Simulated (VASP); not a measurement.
Input of a VASP 6.6.1 run:

INCAR

```
SYSTEM = Sn
ALGO = Normal
EDIFF = 1E-6
ENCUT = 500
GGA_COMPAT = .FALSE.
ISIF = 2
ISMEAR = -1
LASPH = .TRUE.
LCHARG = .FALSE.
LREAL = .FALSE.
LWAVE = .FALSE.
NBANDS = 13
NELM = 120
PREC = Accurate
SIGMA = 0.1
```

The input KPOINTS:

```
k-points
0
G
  12 12 12
  0 0 0
```

The input POSCAR:

```
Sn
1.0
   -1.7766318919      1.7766318919      1.7766318919
    1.7766318919     -1.7766318919      1.7766318919
    1.7766318919      1.7766318919     -1.7766318919
Sn
1
Direct
    0.0000000000      0.0000000000      0.0000000000
```

Potentials or basis: VASP PAW LDA potentials, release 64 (Sn_d).

Command:

```console
$ cat potpaw_LDA.64/Sn_d/POTCAR > POTCAR
$ mpirun -np 1 vasp_std > vasp.out
```

**Question.** What does it give for the band gap on the k mesh?

**Answer.** Zero (bands 7 and 8 overlap by 12.88 eV).

**Question.** Predict the pressure.

**Answer.** 10.1 GPa.

Caveat: the cell stands under pressure; spin-orbit coupling is left out, which moves the levels of the heavy elements.

The LDA single point behind this took 12 s on one MPI rank of Intel Xeon (Emerald Rapids). The host was shared, so the time is rough.
